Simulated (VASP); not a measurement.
# NaH in VASP: a series of runs, part 2 of 2

VASP 6.6.1. The steps go on from the part before.

### Step 3. Relaxation of cell and atoms, PBE

Input file INCAR:

```
PREC = Accurate
ENCUT = 600
EDIFF = 1E-6
ISMEAR = 0
SIGMA = 0.02
LREAL = F
LASPH = T
NELM = 60
ALGO = Normal
ISIF = 3
LWAVE = F
LCHARG = F
GGA = PE
IBRION = 2
NSW = 100
EDIFFG = -0.01
```

Input file KPOINTS:

```
regular mesh
0
Gamma
  6 6 6
```

Input file POSCAR:

```
NaH
1.0
    3.9728265287      0.0000000000      0.0000000000
   -1.9864132644      3.4405686987      0.0000000000
    0.0000000000      0.0000000000      4.8778371139
Na H
2 2
Direct
    0.3333333333      0.6666666667      0.2500000000
    0.6666666667      0.3333333333      0.7500000000
    0.3333333333      0.6666666667      0.7500000000
    0.6666666667      0.3333333333      0.2500000000
```

Potentials or basis: VASP PAW PBE potentials, release 64 (Na_pv, H).

Run with:

```console
$ cat potpaw_PBE.64/Na_pv/POTCAR potpaw_PBE.64/H/POTCAR > POTCAR
$ mpirun -np 1 vasp_std > vasp.out
```

OUTCAR:

```text
PREC = Accurate
   ENCUT = 600
   EDIFF = 1E-6
   ISMEAR = 0
   LREAL = F
   LASPH = T
   NELM = 60
   ISIF = 3
   GGA = PE
   IBRION = 2
   NSW = 100
   EDIFFG = -0.01

 ion  position               nearest neighbor table
   1  0.333  0.667  0.250-
   2  0.667  0.333  0.750-
   3  0.333  0.667  0.750-
   4  0.667  0.333  0.250-

  LATTYP: Found a hexagonal cell.
 ALAT       =     3.9728265287
 C/A-ratio  =     1.2278001767

  Lattice vectors:

 A1 = (   3.9728265287,   0.0000000000,   0.0000000000)
 A2 = (  -1.9864132644,   3.4405686987,   0.0000000000)
 A3 = (   0.0000000000,   0.0000000000,   4.8778371139)

Analysis of symmetry for initial positions (statically):
=====================================================================
 Subroutine PRICEL returns:
 Original cell was already a primitive cell.

 Routine SETGRP: Setting up the symmetry group for a
 hexagonal supercell.

 Subroutine GETGRP returns: Found 24 space group operations
 (whereof 12 operations were pure point group operations)
 out of a pool of 24 trial point group operations.

The static configuration has the point symmetry D_3d.
 The point group associated with its full space group is D_6h.

Analysis of symmetry for dynamics (positions and initial velocities):
=====================================================================
 Subroutine PRICEL returns:
 Original cell was already a primitive cell.

 Routine SETGRP: Setting up the symmetry group for a
 hexagonal supercell.

 Subroutine GETGRP returns: Found 24 space group operations
 (whereof 12 operations were pure point group operations)
 out of a pool of 24 trial point group operations.

The dynamic configuration has the point symmetry D_3d.
 The point group associated with its full space group is D_6h.

 Subroutine INISYM returns: Found 24 space group operations
 (whereof 12 operations are pure point group operations),
 and found     1 'primitive' translations

----------------------------------------------------------------------------------------

                                     Primitive cell

  volume of cell :      66.6741

  direct lattice vectors                    reciprocal lattice vectors
     3.972826529  0.000000000  0.000000000     0.251709958  0.145324812  0.000000000
    -1.986413264  3.440568699  0.000000000     0.000000000  0.290649624  0.000000000
     0.000000000  0.000000000  4.877837114     0.000000000  0.000000000  0.205008896

  length of vectors
     3.972826529  3.972826529  4.877837114     0.290649624  0.290649624  0.205008896

  position of ions in fractional coordinates (direct lattice)
     0.333333333  0.666666667  0.250000000
     0.666666667  0.333333333  0.750000000
     0.333333333  0.666666667  0.750000000
     0.666666667  0.333333333  0.250000000

  ion indices of the primitive-cell ions
   primitive index   ion index
                 1           1
                 2           2
                 3           3
                 4           4

----------------------------------------------------------------------------------------

 KPOINTS: regular mesh

Automatic generation of k-mesh.
 Grid dimensions read from file:
[... 50 lines left out ...]
   dimension x,y,z NGX =    32 NGY =   32 NGZ =   40
   dimension x,y,z NGXF=    64 NGYF=   64 NGZF=   80
   ions per type =               2   2
   NGX,Y,Z   is equivalent  to a cutoff of  13.39, 13.39, 13.63 a.u.
   NGXF,Y,Z  is equivalent  to a cutoff of  26.78, 26.78, 27.27 a.u.
 SYSTEM =  unknown system
   PREC   = accura    normal or accurate (medium, high low for compatibility)
   ISTART =      0    job   : 0-new  1-cont  2-samecut
   ICHARG =      2    charge: 1-file 2-atom 10-const
   ISPIN  =      1    spin polarized calculation?
   LNONCOLLINEAR =      F non collinear calculations
   LSORBIT =      F    spin-orbit coupling
   LASPH  =      T    aspherical Exc in radial PAW
   ENCUT  =  600.0 eV  44.10 Ry    6.64 a.u.   7.93  7.93  9.74*2*pi/ulx,y,z
   NELM   =     60;   NELMIN=  2; NELMDL= -5     # of ELM steps
   EDIFF  = 0.1E-05   stopping-criterion for ELM
   LREAL  =      F    real-space projection
   EDIFFG = -.1E-01   stopping-criterion for IOM
   NSW    =    100    number of steps for IOM
   IBRION =      2    ionic relax: 0-MD 1-quasi-New 2-CG
   NFREE  =      1    steps in history (QN), initial steepest desc. (CG)
   ISIF   =      3    stress and relaxation
   ISYM   =      2    0-nonsym 1-usesym 2-fastsym
   POTIM  = 0.5000    time-step for ionic-motion
   TEBEG  =    0.0;   TEEND  =   0.0 temperature during run
   PSTRESS=    0.0 pullay stress
   NELECT =      16.0000    total number of electrons
   NUPDOWN=      -1.0000    fix difference up-down
   EMIN   =  10.00;   EMAX   =-10.00  energy-range for DOS
   EFERMI =   0.00;   METHOD = LEGACY
   ISMEAR =     0;   SIGMA  =   0.02  broadening in eV -4-tet -1-fermi 0-gaus
   EFERMI_NEDOS =   21; number of points for ismear=-14 and -15
   IALGO  =     38    algorithm
   IMIX   =      4    mixing-type and parameters
     AMIX     =   0.40;   BMIX     =  1.00
     AMIX_MAG =   1.60;   BMIX_MAG =  1.00
  volume/ion in A,a.u.               =      16.67       112.48
  Fermi-wavevector in a.u.,A,eV,Ry     =   1.017331  1.922478 14.081529  1.034963
  Thomas-Fermi vector in A             =   2.150726
   LORBIT       =      0    0 simple, 1 ext, 2 COOP (PROOUT), +10 PAW based schemes
   GGA     = PE    functional components
   LHFCALC =     F    Hartree Fock is set to
   AEXX    =    0.0000 exact exchange contribution
   IVDW    =     0    specifies the selected vdW correction
   LEPSILON=     F    determine dielectric tensor
   LRPA    =     F    only Hartree local field effects (RPA)
 conjugate gradient relaxation of ions
 non-spin polarized calculation
 Gauss-broadening in eV      SIGMA  =   0.02
  energy-cutoff  :      600.00
  volume of cell :       66.67
 maximum number of plane-waves:      2253
 NGX is ok and might be reduce to    32

 number of electron      16.0000003 magnetization

 Free energy of the ion-electron system (eV)
  ---------------------------------------------------
  ext. energy  EPLUGINS =         0.00000000
  ---------------------------------------------------
  free energy    TOTEN  =       -10.07541810 eV

  energy without entropy =      -10.07541810  energy(sigma->0) =      -10.07541810

 E-fermi :  -1.3710     XC(G=0):  -7.0417

 val. band max:       -1.4910721484   @ k =   0.1667  -0.0000   0.0000
 cond. band min:       1.8552597275   @ k =   0.3333   0.3333   0.0000
 fundamental gap:      3.3463318760
 Fermi energy:        -1.3709521509

 k-point     1 :       0.0000    0.0000    0.0000
  band No.  band energies     occupation
      1     -23.8105      2.00000
      2     -23.7727      2.00000
      3     -23.7727      2.00000
      4     -23.7467      2.00000
      5     -23.7467      2.00000
      6     -23.7297      2.00000
      7      -4.7688      2.00000
      8      -1.5096      2.00000
      9       3.3518      0.00000
     10       6.4120      0.00000
     11       8.7451      0.00000
     12       8.7451      0.00000
[... 331 lines left out ...]
 k-point    24 :       0.3333   -0.0000    0.5000
  band No.  band energies     occupation
      1     -23.8004      2.00000
      2     -23.8004      2.00000
      3     -23.7626      2.00000
      4     -23.7626      2.00000
      5     -23.7430      2.00000
      6     -23.7430      2.00000
      7      -2.6684      2.00000
      8      -2.6684      2.00000
      9       3.1832      0.00000
     10       3.1832      0.00000
     11       7.3508      0.00000
     12       7.3508      0.00000

 [... further k-points ...]

------------------------ aborting loop because EDIFF is reached ----------------------------------------

  FORCE on cell =-STRESS in cart. coord.  units (eV):
  Direction    XX          YY          ZZ          XY          YZ          ZX
  --------------------------------------------------------------------------------------
  -------------------------------------------------------------------------------------
  Total       -0.0003293     -0.0003293     -0.0139114      0.0000000      0.0000000      0.0000000
  in kB       -0.0079130     -0.0079130     -0.3342911      0.0000000      0.0000000      0.0000000
  external PRESSURE =      -0.1167057 kB  Pullay stress =       0.0000000 kB

 VOLUME and BASIS-vectors are now :
 -----------------------------------------------------------------------------
  energy-cutoff  :      600.00
  volume of cell :       66.67
      direct lattice vectors                 reciprocal lattice vectors
     3.972826529  0.000000000  0.000000000     0.251709958  0.145324812  0.000000000
    -1.986413264  3.440568699  0.000000000     0.000000000  0.290649624  0.000000000
     0.000000000  0.000000000  4.877837114     0.000000000  0.000000000  0.205008896

 POSITION                                       TOTAL-FORCE (eV/Angst)
 -----------------------------------------------------------------------------------
     -0.00000      2.29371      1.21946        -0.000000      0.000000      0.000000
      1.98641      1.14686      3.65838         0.000000     -0.000000      0.000000
     -0.00000      2.29371      3.65838         0.000000     -0.000000      0.000000
      1.98641      1.14686      1.21946        -0.000000      0.000000      0.000000
 -----------------------------------------------------------------------------------
    total drift:                                0.000000     -0.000000      0.000000

  FREE ENERGIE OF THE ION-ELECTRON SYSTEM (eV)
  ---------------------------------------------------
  free  energy   TOTEN  =       -10.0754181029 eV

  energy  without entropy=      -10.0754181029  energy(sigma->0) =      -10.07541810

 reached required accuracy - stopping structural energy minimisation
```

OSZICAR:

```text
N       E                     dE             d eps       ncg     rms          rms(c)
DAV:   1     0.109054168564E+03    0.10905E+03   -0.93659E+03   672   0.150E+03
DAV:   2    -0.465100975545E+01   -0.11371E+03   -0.10943E+03   692   0.351E+02
DAV:   3    -0.110061005497E+02   -0.63551E+01   -0.63263E+01   796   0.938E+01
DAV:   4    -0.111248238902E+02   -0.11872E+00   -0.11869E+00   728   0.138E+01
DAV:   5    -0.111266692944E+02   -0.18454E-02   -0.18454E-02   788   0.178E+00    0.486E+00
DAV:   6    -0.102707709971E+02    0.85590E+00   -0.58435E-01   752   0.486E+00    0.221E+00
DAV:   7    -0.100529908102E+02    0.21778E+00   -0.61822E-01   732   0.382E+00    0.553E-01
DAV:   8    -0.100740812560E+02   -0.21090E-01   -0.31160E-02   688   0.182E+00    0.130E-01
DAV:   9    -0.100753895414E+02   -0.13083E-02   -0.63900E-03   720   0.740E-01    0.490E-02
DAV:  10    -0.100753540998E+02    0.35442E-04   -0.27728E-04   740   0.158E-01    0.157E-02
DAV:  11    -0.100754233643E+02   -0.69265E-04   -0.11019E-04   712   0.788E-02    0.137E-02
DAV:  12    -0.100754179089E+02    0.54554E-05   -0.13797E-05   752   0.232E-02    0.191E-03
DAV:  13    -0.100754181029E+02   -0.19402E-06   -0.11009E-06   668   0.614E-03
   1 F= -.10075418E+02 E0= -.10075418E+02  d E =-.100754E+02
```

CONTCAR:

```text
NaH
   1.00000000000000
     3.9728265287000002    0.0000000000000000    0.0000000000000000
    -1.9864132644000001    3.4405686986999999    0.0000000000000000
     0.0000000000000000    0.0000000000000000    4.8778371139000001
  Na              H
     2     2
Direct
     0.3333333332999970    0.6666666667000030    0.2500000000000000
     0.6666666667000030    0.3333333332999970    0.7500000000000000
     0.3333333332999970    0.6666666667000030    0.7500000000000000
     0.6666666667000030    0.3333333332999970    0.2500000000000000

  0.00000000E+00  0.00000000E+00  0.00000000E+00
  0.00000000E+00  0.00000000E+00  0.00000000E+00
  0.00000000E+00  0.00000000E+00  0.00000000E+00
  0.00000000E+00  0.00000000E+00  0.00000000E+00
```

Wall time 9.4 s (1 thread of Intel Xeon 6975P-C (Granite Rapids), shared host); peak memory 0.18 GiB.

What came out:

```
Free energy             : -10.0754 eV
Pressure after relaxing : 0.0 GPa
Band gap on the k mesh  : 3.35 eV (least direct gap 4.23 eV)
```

Final structure:
```xyz
4
Lattice="3.9728 0.0000 0.0000 -1.9864 3.4406 0.0000 0.0000 0.0000 4.8778" Properties=species:S:1:pos:R:3 pbc="T T T"
Na    0.0000    2.2937    1.2195
Na    1.9864    1.1469    3.6584
H     0.0000    2.2937    3.6584
H     1.9864    1.1469    1.2195
```

Levels at points of the mesh, in eV from the valence-band top:
| k point | band 6 | band 7 | band 8 | band 9 | band 10 | band 11 |
| --- | --- | --- | --- | --- | --- | --- |
| (0.00, 0.00, 0.00) | -22.24 | -3.28 | -0.02 | 4.84 | 7.90 | 10.24 |
| (0.50, 0.00, 0.00) | -22.25 | -1.47 | -0.59 | 3.87 | 7.45 | 7.50 |
| (0.00, 0.00, 0.50) | -22.27 | -1.99 | -1.99 | 6.86 | 6.86 | 11.01 |
| (0.50, 0.00, 0.50) | -22.25 | -0.80 | -0.80 | 3.94 | 3.94 | 8.43 |

A k mesh can miss the band edges.
